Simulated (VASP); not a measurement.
# Sn in VASP: single point with r2SCAN

Aim: the single point of Sn with r2SCAN.

Program: VASP 6.6.1. These are calculated values, not measurements. Logs are shortened: lines on timing, memory, paths and dates and some standing lists are left out, and cuts for length are marked.

### 1 The cell of the first run

The typed cell holds 2 atoms: a = 4.642 Å, b = 4.642 Å, c = 4.644 Å, α = 59.98°, β = 59.99°, γ = 60.02°.

### 2 Single point, r2SCAN

File POSCAR:

```
Sn
1.0
   -0.0000232145      3.2836926793      3.2816032029
    3.2834801083      0.0003438474      3.2813085668
    3.2835928275      3.2834422071      0.0001759809
Sn
2
Direct
    0.5000000328      0.5000326426      0.4999885619
    0.7499999672      0.7499673574      0.7500114381
```

File INCAR.step1:

```
PREC = Accurate
ENCUT = 520
ISMEAR = 0
SIGMA = 0.15
LREAL = False
LASPH = True
NELM = 100
NBANDS = 21
GGA = PE
ALGO = Normal
EDIFF = 1E-4
LWAVE = True
LCHARG = False
```

File INCAR.step2:

```
PREC = Accurate
ENCUT = 520
EDIFF = 1E-6
ISMEAR = 0
SIGMA = 0.15
LREAL = False
LASPH = True
NELM = 100
ALGO = Normal
ISIF = 2
LWAVE = False
LCHARG = False
METAGGA = R2SCAN
LMIXTAU = True
NBANDS = 21
ISTART = 1
```

File KPOINTS:

```
Automatic mesh
0
Gamma
  10 10 10
```

Potentials or basis: VASP PAW PBE potentials, release 64 (Sn_d).

Launch:

```console
> cat potpaw_PBE.64/Sn_d/POTCAR > POTCAR
> cp INCAR.step1 INCAR
> mpirun -np 1 vasp_std > vasp.out
> cp INCAR.step2 INCAR
> mpirun -np 1 vasp_std > vasp.out
```

OUTCAR:

```text
PREC = Accurate
   ENCUT = 520
   EDIFF = 1E-6
   ISMEAR = 0
   LREAL = False
   LASPH = True
   NELM = 100
   ISIF = 2
   METAGGA = R2SCAN
   ISTART = 1

 ion  position               nearest neighbor table
   1  0.500  0.500  0.500-   2 2.84   2 2.84   2 2.84   2 2.84
   2  0.750  0.750  0.750-   1 2.84   1 2.84   1 2.84   1 2.84

  LATTYP: Found a base centered monoclinic cell.
 ALAT       =    15.3997224874
 B/A-ratio  =     0.3015375773
 C/A-ratio  =     0.7384878055
 COS(beta)  =    -0.9847450299

  Lattice vectors:

 A1 = (   3.2835265373,  -6.5670415112,  -3.2818978390)
 A2 = (   6.5671193648,  -3.2835993041,  -3.2817218581)
 A3 = (  -6.5671425793,   6.5672919834,   6.5633250610)

Analysis of symmetry for initial positions (statically):
=====================================================================
 Subroutine PRICEL returns:
 Original cell was already a primitive cell.

 Routine SETGRP: Setting up the symmetry group for a
 base centered monoclinic supercell.

 Subroutine GETGRP returns: Found  2 space group operations
 (whereof  1 operations were pure point group operations)
 out of a pool of  4 trial point group operations.

The static configuration has the point symmetry C_1 .
 The point group associated with its full space group is S_2 .

Analysis of symmetry for dynamics (positions and initial velocities):
=====================================================================
 Subroutine PRICEL returns:
 Original cell was already a primitive cell.

 Routine SETGRP: Setting up the symmetry group for a
 base centered monoclinic supercell.

 Subroutine GETGRP returns: Found  2 space group operations
 (whereof  1 operations were pure point group operations)
 out of a pool of  4 trial point group operations.

The dynamic configuration has the point symmetry C_1 .
 The point group associated with its full space group is S_2 .

 Subroutine INISYM returns: Found  2 space group operations
 (whereof  1 operations are pure point group operations),
 and found     1 'primitive' translations

----------------------------------------------------------------------------------------

                                     Primitive cell

  volume of cell :      70.7541

  direct lattice vectors                    reciprocal lattice vectors
    -0.000023214  3.283692679  3.281603203    -0.152273717  0.152272536  0.152358534
     3.283480108  0.000343847  3.281308567     0.152279224 -0.152294377  0.152392423
     3.283592828  3.283442207  0.000175981     0.152269386  0.152290225 -0.152386115

  length of vectors
     4.642365474  4.642006856  4.643595010     0.263794111  0.263829471  0.263817753

  position of ions in fractional coordinates (direct lattice)
     0.500000033  0.500032643  0.499988562
     0.749999967  0.749967357  0.750011438

  ion indices of the primitive-cell ions
   primitive index   ion index
                 1           1
                 2           2

----------------------------------------------------------------------------------------

 KPOINTS: Automatic mesh

Automatic generation of k-mesh.
 Grid dimensions read from file:
 generate k-points for:   10   10   10

 Generating k-lattice:

  Cartesian coordinates                     Fractional coordinates (reciprocal lattice)
    -0.015227372  0.015227254  0.015235853     0.100000000  0.000000000 -0.000000000
     0.015227922 -0.015229438  0.015239242     0.000000000  0.100000000  0.000000000
     0.015226939  0.015229023 -0.015238611    -0.000000000  0.000000000  0.100000000

  Length of vectors
     0.026379411  0.026382947  0.026381775

  Shift w.r.t. Gamma in fractional coordinates (k-lattice)
     0.000000000  0.000000000  0.000000000

 Subroutine IBZKPT returns following result:
 ===========================================

 Found    504 irreducible k-points:

 Following reciprocal coordinates:
            Coordinates               Weight
  0.000000  0.000000  0.000000      1.000000
  0.100000  0.000000  0.000000      2.000000
  0.200000  0.000000  0.000000      2.000000
  0.300000  0.000000  0.000000      2.000000
  0.400000  0.000000  0.000000      2.000000
  0.500000  0.000000  0.000000      1.000000
[... 16 lines left out ...]
 -0.400000  0.200000 -0.000000      2.000000
 -0.300000  0.200000  0.000000      2.000000
 [... further k-points ...]
   k-points           NKPTS =    504   k-points in BZ     NKDIM =    504   number of bands    NBANDS=     21
   number of dos      NEDOS =    301   number of ions     NIONS =      2
   total plane-waves  NPLWV =  46656
   dimension x,y,z NGX =    36 NGY =   36 NGZ =   36
   dimension x,y,z NGXF=    72 NGYF=   72 NGZF=   72
   ions per type =               2
   NGX,Y,Z   is equivalent  to a cutoff of  12.89, 12.89, 12.89 a.u.
   NGXF,Y,Z  is equivalent  to a cutoff of  25.78, 25.79, 25.78 a.u.
 SYSTEM =  unknown system
   PREC   = accura    normal or accurate (medium, high low for compatibility)
   ISTART =      1    job   : 0-new  1-cont  2-samecut
   ICHARG =      0    charge: 1-file 2-atom 10-const
   ISPIN  =      1    spin polarized calculation?
   LNONCOLLINEAR =      F non collinear calculations
   LSORBIT =      F    spin-orbit coupling
   LASPH  =      T    aspherical Exc in radial PAW
   ENCUT  =  520.0 eV  38.22 Ry    6.18 a.u.   8.63  8.63  8.63*2*pi/ulx,y,z
   NELM   =    100;   NELMIN=  2; NELMDL=  0     # of ELM steps
   EDIFF  = 0.1E-05   stopping-criterion for ELM
   LREAL  =      F    real-space projection
   EDIFFG = 0.1E-04   stopping-criterion for IOM
   NSW    =      0    number of steps for IOM
   IBRION =     -1    ionic relax: 0-MD 1-quasi-New 2-CG
   NFREE  =      0    steps in history (QN), initial steepest desc. (CG)
   ISIF   =      2    stress and relaxation
   ISYM   =      2    0-nonsym 1-usesym 2-fastsym
   POTIM  = 0.5000    time-step for ionic-motion
   TEBEG  =    0.0;   TEEND  =   0.0 temperature during run
   PSTRESS=    0.0 pullay stress
   NELECT =      28.0000    total number of electrons
   NUPDOWN=      -1.0000    fix difference up-down
   EMIN   =  10.00;   EMAX   =-10.00  energy-range for DOS
   EFERMI =   0.00;   METHOD = LEGACY
   ISMEAR =     0;   SIGMA  =   0.15  broadening in eV -4-tet -1-fermi 0-gaus
   EFERMI_NEDOS =   21; number of points for ismear=-14 and -15
   IALGO  =     38    algorithm
   IMIX   =      4    mixing-type and parameters
     AMIX     =   0.40;   BMIX     =  1.00
     AMIX_MAG =   1.60;   BMIX_MAG =  1.00
  volume/ion in A,a.u.               =      35.38       238.74
  Fermi-wavevector in a.u.,A,eV,Ry     =   1.201924  2.271307 19.655266  1.444621
  Thomas-Fermi vector in A             =   2.337719
   LORBIT       =      0    0 simple, 1 ext, 2 COOP (PROOUT), +10 PAW based schemes
   METAGGA = R2SCAN    functional components
   LHFCALC =     F    Hartree Fock is set to
   AEXX    =    0.0000 exact exchange contribution
   IVDW    =     0    specifies the selected vdW correction
   LEPSILON=     F    determine dielectric tensor
   LRPA    =     F    only Hartree local field effects (RPA)
 non-spin polarized calculation
 Gauss-broadening in eV      SIGMA  =   0.15
  energy-cutoff  :      520.00
  volume of cell :       70.75
 maximum number of plane-waves:      1924
   NGX = 17   NGY = 17   NGZ = 17

 number of electron      27.9999984 magnetization

 Free energy of the ion-electron system (eV)
  ---------------------------------------------------
  ext. energy  EPLUGINS =         0.00000000
  ---------------------------------------------------
  free energy    TOTEN  =       -49.49414854 eV

  energy without entropy =      -49.49285039  energy(sigma->0) =      -49.49349947

 E-fermi :   5.2019     XC(G=0):  -9.4275

 val. band max:        5.0254591317   @ k =   0.1000   0.0000   0.0000
 cond. band min:       5.2151469481   @ k =   0.0000   0.0000   0.0000
 fundamental gap:      0.1896878163
 Fermi energy:         5.2019041352

 k-point     1 :       0.0000    0.0000    0.0000
  band No.  band energies     occupation
      1     -17.1236      2.00000
      2     -17.1234      2.00000
      3     -17.1233      2.00000
      4     -17.0617      2.00000
      5     -17.0616      2.00000
      6     -16.7664      2.00000
[... 13 lines left out ...]
     20      13.3882      0.00000
     21      13.3983      0.00000

 k-point     2 :       0.1000    0.0000    0.0000
  band No.  band energies     occupation
      1     -17.1308      2.00000
      2     -17.1306      2.00000
      3     -17.1210      2.00000
      4     -17.0516      2.00000
      5     -17.0515      2.00000
      6     -16.7798      2.00000
[... 13 lines left out ...]
     20      12.7335      0.00000
     21      12.7411      0.00000

 k-point     3 :       0.2000    0.0000    0.0000
  band No.  band energies     occupation
      1     -17.1430      2.00000
      2     -17.1429      2.00000
      3     -17.1148      2.00000
      4     -17.0323      2.00000
      5     -17.0323      2.00000
      6     -16.7971      2.00000
[... 13 lines left out ...]
     20      12.3294      0.00000
     21      12.3345      0.00000

 k-point     4 :       0.3000    0.0000    0.0000
  band No.  band energies     occupation
      1     -17.1524      2.00000
      2     -17.1522      2.00000
      3     -17.1068      2.00000
      4     -17.0155      2.00000
      5     -17.0155      2.00000
      6     -16.8100      2.00000
[... 13 lines left out ...]
     20      12.5858      0.00000
     21      12.5878      0.00000

 k-point     5 :       0.4000    0.0000    0.0000
  band No.  band energies     occupation
      1     -17.1574      2.00000
      2     -17.1571      2.00000
      3     -17.1001      2.00000
      4     -17.0057      2.00000
      5     -17.0056      2.00000
      6     -16.8165      2.00000
[... 13 lines left out ...]
     20      13.4746      0.00000
     21      13.4759      0.00000
[... 382 lines left out ...]
     20      13.6961      0.00000
     21      14.4927      0.00000

 k-point    22 :       0.5000    0.2000    0.0000
  band No.  band energies     occupation
      1     -17.1843      2.00000
      2     -17.1653      2.00000
      3     -17.0684      2.00000
      4     -16.9782      2.00000
      5     -16.9616      2.00000
      6     -16.8878      2.00000
[... 13 lines left out ...]
     20      14.3942      0.00000
     21      14.5051      0.00000

 k-point    23 :      -0.4000    0.2000   -0.0000
  band No.  band energies     occupation
      1     -17.1863      2.00000
      2     -17.1686      2.00000
      3     -17.0574      2.00000
      4     -16.9787      2.00000
      5     -16.9668      2.00000
      6     -16.8645      2.00000
[... 13 lines left out ...]
     20      13.1364      0.00000
     21      14.0162      0.00000

 k-point    24 :      -0.3000    0.2000    0.0000
  band No.  band energies     occupation
      1     -17.1794      2.00000
      2     -17.1681      2.00000
      3     -17.0636      2.00000
      4     -17.0003      2.00000
      5     -16.9687      2.00000
      6     -16.8571      2.00000
[... 13 lines left out ...]
     20      13.0001      0.00000
     21      14.5026      0.00000

 [... further k-points ...]

------------------------ aborting loop because EDIFF is reached ----------------------------------------

  FORCE on cell =-STRESS in cart. coord.  units (eV):
  Direction    XX          YY          ZZ          XY          YZ          ZX
  --------------------------------------------------------------------------------------
  -------------------------------------------------------------------------------------
  Total       -0.0126553     -0.0119538     -0.0024809      0.0011401     -0.0024461      0.0002144
  in kB       -0.2865704     -0.2706866     -0.0561789      0.0258158     -0.0553908      0.0048547
  external PRESSURE =      -0.2044786 kB  Pullay stress =       0.0000000 kB

 VOLUME and BASIS-vectors are now :
 -----------------------------------------------------------------------------
  energy-cutoff  :      520.00
  volume of cell :       70.75
      direct lattice vectors                 reciprocal lattice vectors
    -0.000023214  3.283692679  3.281603203    -0.152273717  0.152272536  0.152358534
     3.283480108  0.000343847  3.281308567     0.152279224 -0.152294377  0.152392423
     3.283592828  3.283442207  0.000175981     0.152269386  0.152290225 -0.152386115

 POSITION                                       TOTAL-FORCE (eV/Angst)
 -----------------------------------------------------------------------------------
      3.28359      3.28370      3.28165         0.000302      0.000273     -0.001384
      4.92522      4.92565      4.92221        -0.000302     -0.000273      0.001384
 -----------------------------------------------------------------------------------
    total drift:                                0.000000     -0.000000     -0.000000

  FREE ENERGIE OF THE ION-ELECTRON SYSTEM (eV)
  ---------------------------------------------------
  free  energy   TOTEN  =       -49.4941485433 eV

  energy  without entropy=      -49.4928503869  energy(sigma->0) =      -49.49349947
```

Wall time 26 min (1 thread of Oxide Virtual Turin-like, shared host); peak memory 0.63 GiB.

What came out:

* Free energy: -49.4941 eV
* Pressure: 0.0 GPa
* Band gap on the k mesh: zero (filled and empty bands touch)

Caveat: the PAW data sets were made with another functional, which shifts forces and pressure a little; spin-orbit coupling is left out, which moves the levels of the heavy elements.

The gap in the log of VASP goes by the Fermi energy; the results here count the filled bands.